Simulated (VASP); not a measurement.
# CoSi2 in VASP: a series of runs

CoSi2 is run at these levels: PBEsol+D4, PBEsol; tasks: single point.

All numbers are computed with VASP 6.6.1; they aren't measurements. Logs are shortened: lines on timing, memory, paths and dates and some standing lists are left out, and cuts for length are marked.

### Step 1. The cell of the first run

The cell holds a slab with vacuum, 12 atoms: a = 3.757 Å, b = 5.313 Å, c = 22.635 Å, α = 90.00°, β = 90.00°, γ = 90.00°.

### Step 2. Single point, PBEsol+D4

Contents of INCAR:

```
ALGO     = Normal         # electronic algorithm
DIPOL    = 0.5 0.5 0.499
EDIFF    = 1E-6           # SCF threshold, eV
ENCUT    = 520            # plane-wave cutoff, eV
GGA      = PS             # functional
GGA_COMPAT= False        
IDIPOL   = 3            
ISIF     = 2              # what is computed and relaxed
ISMEAR   = 0              # smearing method
IVDW     = 13             # dispersion correction
LASPH    = True           # aspherical terms in the spheres
LCHARG   = True           # write CHGCAR
LDIPOL   = True         
LELF     = True           # ELF
LREAL    = False          # projectors in reciprocal space
LVACPOTAV= True         
LVHAR    = True         
LWAVE    = False          # write WAVECAR
NBANDS   = 46             # bands
NELM     = 120            # most SCF steps
NELMDL   = -8           
PREC     = Accurate       # precision mode
SIGMA    = 0.1            # smearing width, eV
```

Contents of KPOINTS:

```
k-points
0
Gamma
  10 8 1
```

Contents of POSCAR:

```
CoSi2
1.0
    3.7565103795      0.0000000000      0.0000000000
    0.0000000000      5.3125079259      0.0000000000
    0.0000000000      0.0000000000     22.6347655692
Co Si
4 8
Direct
    0.5000000000      0.5000000000      0.3755285193
    0.0000000000      0.0000000000      0.4585095064
    0.5000000000      0.5000000000      0.5404640308
    0.0000000000      0.0000000000      0.6239285913
    0.0000000000      0.7500000000      0.3755285193
    0.0000000000      0.2500000000      0.3755285193
    0.5000000000      0.2500000000      0.4585095064
    0.5000000000      0.7500000000      0.4585095064
    0.0000000000      0.7509792629      0.5416754842
    0.0000000000      0.2490207371      0.5416754842
    0.5000000000      0.2454388916      0.6208254466
    0.5000000000      0.7545611084      0.6208254466
```

Potentials or basis: VASP PAW PBE potentials, release 64 (Co, Si).

Started as:

```console
> cat potpaw_PBE.64/Co/POTCAR potpaw_PBE.64/Si/POTCAR > POTCAR
> mpirun -np 1 vasp_std > vasp.out
```

OUTCAR:

```text
EDIFF = 1E-6
   ENCUT = 520
   GGA = PS
   ISIF = 2
   ISMEAR = 0
   IVDW = 13
   LASPH = True
   LREAL = False
   NELM = 120
   NELMDL = -8
   PREC = Accurate

 ion  position               nearest neighbor table
   1  0.500  0.500  0.376-   7 2.30   8 2.30   5 2.30   6 2.30   5 2.30   6 2.30
   2  0.000  0.000  0.459-   5 2.30   6 2.30   7 2.30   8 2.30   7 2.30   8 2.30   9 2.30  10 2.30

   3  0.500  0.500  0.540-  11 2.27  12 2.27   7 2.28   8 2.28   9 2.30  10 2.30   9 2.30  10 2.30

   4  0.000  0.000  0.624-   9 2.28  10 2.28  11 2.29  12 2.29  11 2.29  12 2.29
   5  0.000  0.750  0.376-   2 2.30   1 2.30   1 2.30   8 2.66   8 2.66   6 2.66   6 2.66
   6  0.000  0.250  0.376-   2 2.30   1 2.30   1 2.30   7 2.66   7 2.66   5 2.66   5 2.66
   7  0.500  0.250  0.459-   3 2.28   1 2.30   2 2.30   2 2.30   6 2.66   6 2.66   8 2.66   8 2.66
                            10 2.66  10 2.66
   8  0.500  0.750  0.459-   3 2.28   1 2.30   2 2.30   2 2.30   5 2.66   5 2.66   7 2.66   7 2.66
                             9 2.66   9 2.66
   9  0.000  0.751  0.542-   4 2.28   2 2.30   3 2.30   3 2.30  12 2.60  12 2.60  10 2.65   8 2.66
                             8 2.66  10 2.67
  10  0.000  0.249  0.542-   4 2.28   2 2.30   3 2.30   3 2.30  11 2.60  11 2.60   9 2.65   7 2.66
                             7 2.66   9 2.67
  11  0.500  0.245  0.621-   3 2.27   4 2.29   4 2.29  10 2.60  10 2.60  12 2.61  12 2.70
  12  0.500  0.755  0.621-   3 2.27   4 2.29   4 2.29   9 2.60   9 2.60  11 2.61  11 2.70

  LATTYP: Found a simple orthorhombic cell.
 ALAT       =     3.7565103795
 B/A-ratio  =     1.4142135624
 C/A-ratio  =     6.0254766479

  Lattice vectors:

 A1 = (   3.7565103795,   0.0000000000,   0.0000000000)
 A2 = (   0.0000000000,   5.3125079259,   0.0000000000)
 A3 = (   0.0000000000,   0.0000000000,  22.6347655692)

Analysis of symmetry for initial positions (statically):
=====================================================================
 Subroutine PRICEL returns:
 Original cell was already a primitive cell.

 Routine SETGRP: Setting up the symmetry group for a
 simple orthorhombic supercell.

 Subroutine GETGRP returns: Found  4 space group operations
 (whereof  4 operations were pure point group operations)
 out of a pool of  8 trial point group operations.

The static configuration has the point symmetry C_2v.

Analysis of symmetry for dynamics (positions and initial velocities):
=====================================================================
 Subroutine PRICEL returns:
 Original cell was already a primitive cell.

 Routine SETGRP: Setting up the symmetry group for a
 simple orthorhombic supercell.

[... 145 lines left out ...]
  volume/ion in A,a.u.               =      37.64       254.02
  Fermi-wavevector in a.u.,A,eV,Ry     =   0.870879  1.645722 10.319066  0.758430
  Thomas-Fermi vector in A             =   1.989907
   LORBIT       =      0    0 simple, 1 ext, 2 COOP (PROOUT), +10 PAW based schemes
   GGA     = PS    functional components
   LHFCALC =     F    Hartree Fock is set to
   AEXX    =    0.0000 exact exchange contribution
   IVDW    =    13    specifies the selected vdW correction
   LEPSILON=     F    determine dielectric tensor
   LRPA    =     F    only Hartree local field effects (RPA)
 non-spin polarized calculation
 Gauss-broadening in eV      SIGMA  =   0.10
  energy-cutoff  :      520.00
  volume of cell :      451.71
 maximum number of plane-waves:     12222
 NGX is ok and might be reduce to    28
   NGX = 13   NGY = 19   NGZ = 85

 dipolmoment           0.000000      0.000000      0.020214 electrons x Angstroem

 number of electron      67.9999983 magnetization

 dipolmoment           0.000000      0.000000     -0.004012 electrons x Angstroem

 Free energy of the ion-electron system (eV)
  ---------------------------------------------------
  ext. energy  EPLUGINS =         0.00000000
  ---------------------------------------------------
  free energy    TOTEN  =       -78.94347366 eV

  energy without entropy =      -78.90849473  energy(sigma->0) =      -78.92598420

 E-fermi :   0.1251     XC(G=0):  -4.8267

 val. band max:        0.1245568306   @ k =   0.4000   0.1250   0.0000
 cond. band min:       0.1368781929   @ k =   0.5000   0.3750   0.0000
 fundamental gap:      0.0123213623
 Fermi energy:         0.1251034991

 k-point     1 :       0.0000    0.0000    0.0000
  band No.  band energies     occupation
      1     -12.7183      2.00000
      2     -11.2102      2.00000
      3      -8.9744      2.00000
      4      -8.6292      2.00000
      5      -7.3841      2.00000
      6      -7.0278      2.00000
[... 1165 lines left out ...]
     45       4.5955      0.00000
     46       4.6360      0.00000

 [... further k-points ...]

------------------------ aborting loop because EDIFF is reached ----------------------------------------

  DFT-D4 for vdW energy calculation

  Edisp (eV):   -2.23515

  FORCE on cell =-STRESS in cart. coord.  units (eV):
  Direction    XX          YY          ZZ          XY          YZ          ZX
  --------------------------------------------------------------------------------------
  -------------------------------------------------------------------------------------
  Total      -7.29079    -5.70315    -1.25298     0.00000     0.00000     0.00000
  in kB     -25.85980   -20.22858    -4.44420     0.00000     0.00000     0.00000
  external pressure =      -16.84 kB  Pullay stress =        0.00 kB

 VOLUME and BASIS-vectors are now :
 -----------------------------------------------------------------------------
  energy-cutoff  :      520.00
  volume of cell :      451.71
      direct lattice vectors                 reciprocal lattice vectors
     3.756510379  0.000000000  0.000000000     0.266204509  0.000000000  0.000000000
     0.000000000  5.312507926  0.000000000     0.000000000  0.188235013  0.000000000
     0.000000000  0.000000000 22.634765569     0.000000000  0.000000000  0.044179826

 POSITION                                       TOTAL-FORCE (eV/Angst)
 -----------------------------------------------------------------------------------
      1.87826      2.65625      8.50000         0.000000      0.000000     -0.018746
      0.00000      0.00000     10.37826         0.000000      0.000000      0.174966
      1.87826      2.65625     12.23328         0.000000      0.000000     -0.014148
      0.00000      0.00000     14.12248         0.000000      0.000000      0.021179
      0.00000      3.98438      8.50000         0.000000      0.003487      0.361341
      0.00000      1.32813      8.50000         0.000000     -0.003487      0.361341
      1.87826      1.32813     10.37826         0.000000      0.002447     -0.443631
      1.87826      3.98438     10.37826         0.000000     -0.002447     -0.443631
      0.00000      3.98958     12.26070         0.000000     -0.013453     -0.008218
      0.00000      1.32292     12.26070        -0.000000      0.013453     -0.008218
      1.87826      1.30390     14.05224        -0.000000      0.025401      0.008882
      1.87826      4.00861     14.05224         0.000000     -0.025401      0.008882
 -----------------------------------------------------------------------------------
    total drift:                                0.000000      0.000000      0.000033

  FREE ENERGIE OF THE ION-ELECTRON SYSTEM (eV)
  ---------------------------------------------------
  free  energy   TOTEN  =       -81.1786192538 eV

  energy  without entropy=      -81.1436403204  energy(sigma->0) =      -81.16112979

 vacuum level on the upper side and lower side of the slab         5.121         5.157
```

OSZICAR:

```text
N       E                     dE             d eps       ncg     rms          rms(c)
DAV:   1     0.457335288973E+03    0.45734E+03   -0.25652E+04  2760   0.123E+03
DAV:   2    -0.426172763199E+02   -0.49995E+03   -0.48020E+03  3060   0.296E+02
DAV:   3    -0.852346845461E+02   -0.42617E+02   -0.41451E+02  3202   0.112E+02
[... 30 lines left out ...]
DAV:  34    -0.789434607385E+02   -0.39505E-05   -0.59250E-07  2220   0.510E-03    0.420E-03
DAV:  35    -0.789434651104E+02   -0.43719E-05   -0.15484E-07  1830   0.261E-03    0.311E-03
DAV:  36    -0.789434708412E+02   -0.57308E-05   -0.17106E-07  1956   0.172E-03    0.215E-03
DAV:  37    -0.789434732644E+02   -0.24233E-05   -0.12218E-07  1892   0.142E-03    0.133E-03
DAV:  38    -0.789434736641E+02   -0.39968E-06   -0.26682E-08  1756   0.933E-04
   1 F= -.81178619E+02 E0= -.81161130E+02  d E =-.349789E-01
```

stdout:

```text
POSCAR found type information on POSCAR CoSi
 POSCAR found :  2 types and      12 ions
 scaLAPACK will be used
 -----------------------------------------------------------------------------
[... 23 lines left out ...]
|     Did not find any points to average over, which means that no vacuum     |
|     field-free region was found. Please increase the size of  your cell     |
|     in the dimension of the dipole correction to obtain accurate            |
|     workfunction values.                                                    |
|                                                                             |
 -----------------------------------------------------------------------------
```

Wall time 42 min (1 thread of Intel Xeon Platinum 8259CL at 2.50GHz (Skylake/Cascade Lake), shared host); peak memory 0.75 GiB.

What came out:

```yaml
Free_energy: -81.1786 eV
Largest_force: 0.444 eV/Å
Band_gap_on_the_k_mesh: zero (bands 34 and 35 overlap by 0.73 eV)
Dispersion_energy_per_atom: -0.186 eV
```

Forces in eV/Å, atoms in the order of the input:
```
Co   0.000  0.000 -0.019
Co   0.000  0.000  0.175
Co   0.000  0.000 -0.014
Co   0.000  0.000  0.021
Si   0.000  0.003  0.361
Si   0.000 -0.003  0.361
Si   0.000  0.002 -0.444
Si   0.000 -0.002 -0.444
Si   0.000 -0.013 -0.008
Si   0.000  0.013 -0.008
Si   0.000  0.025  0.009
Si   0.000 -0.025  0.009
```

Levels at points of the mesh, in eV from the Fermi level:
```csv
k point,band 30,band 31,band 32,band 33,band 34,band 35,band 36,band 37,band 38,band 39
"(0.00, 0.00, 0.00)",-1.05,-1.05,-0.78,-0.32,0.37,1.36,1.66,2.06,2.62,2.77
"(0.50, 0.00, 0.00)",-1.35,-1.15,-1.09,-0.65,-0.65,0.23,0.26,0.99,1.03,1.25
"(0.00, 0.50, 0.00)",-0.28,-0.20,-0.16,0.18,0.22,0.27,0.36,0.99,1.04,2.16
"(0.50, 0.50, 0.00)",-1.11,-0.69,-0.69,-0.62,-0.43,-0.17,-0.05,1.61,1.65,1.95
```

Caveat: the PAW data sets were made with another functional, which shifts forces and pressure a little; the run has no spin polarisation. Spin polarisation is off, so any magnetic state and its effect on volume and gap are missing.

### Step 3. Single point, PBEsol+D4

INCAR, as its differences from that of step 2:

```diff
@@ -5,3 +5,2 @@
 GGA      = PS             # functional
-GGA_COMPAT= False        
 IDIPOL   = 3            
@@ -19,4 +18,3 @@
 NBANDS   = 46             # bands
-NELM     = 120            # most SCF steps
-NELMDL   = -8           
+NELM     = 60             # most SCF steps
 PREC     = Accurate       # precision mode
```

Contents of KPOINTS:

```
k-points
0
Gamma
  8 6 1
```

POSCAR is that of step 2.

Potentials or basis: VASP PAW PBE potentials, release 64 (Co, Si).

Started as:

```console
> cat potpaw_PBE.64/Co/POTCAR potpaw_PBE.64/Si/POTCAR > POTCAR
> mpirun -np 1 vasp_std > vasp.out
```

It took 14 min on 1 thread of Intel Xeon Platinum 8488C (Sapphire Rapids), shared host; peak memory 0.63 GiB.

It converged, with:

| Quantity | Value |
| --- | --- |
| Free energy | -81.1792 eV |
| Largest force | 0.433 eV/Å |
| Band gap on the k mesh | zero (bands 34 and 35 overlap by 0.63 eV) |
| Dispersion energy per atom | -0.186 eV |

Forces in eV/Å, atoms in the order of the input:
```
Co   0.000  0.000 -0.087
Co   0.000  0.000  0.162
Co   0.000  0.000  0.032
Co   0.000  0.000  0.089
Si   0.000  0.063  0.375
Si   0.000 -0.063  0.375
Si   0.000  0.002 -0.433
Si   0.000 -0.002 -0.433
Si   0.000 -0.007 -0.030
Si   0.000  0.007 -0.030
Si   0.000  0.102 -0.010
Si   0.000 -0.102 -0.010
```

Levels at points of the mesh, in eV from the Fermi level:
| k point | band 30 | band 31 | band 32 | band 33 | band 34 | band 35 | band 36 | band 37 | band 38 | band 39 |
| --- | --- | --- | --- | --- | --- | --- | --- | --- | --- | --- |
| (0.00, 0.00, 0.00) | -1.06 | -1.05 | -0.78 | -0.32 | 0.37 | 1.36 | 1.66 | 2.06 | 2.61 | 2.77 |
| (0.50, 0.00, 0.00) | -1.35 | -1.15 | -1.09 | -0.66 | -0.65 | 0.23 | 0.25 | 0.98 | 1.01 | 1.25 |
| (0.00, 0.50, 0.00) | -0.28 | -0.21 | -0.16 | 0.18 | 0.20 | 0.27 | 0.36 | 0.99 | 1.04 | 2.16 |
| (0.50, 0.50, 0.00) | -1.12 | -0.70 | -0.69 | -0.63 | -0.43 | -0.17 | -0.06 | 1.61 | 1.64 | 1.94 |

Caveat: the PAW data sets were made with another functional, which shifts forces and pressure a little; the run has no spin polarisation.

[end of part 1 of 2]

The gap in the log of VASP goes by the Fermi energy; the results here count the filled bands.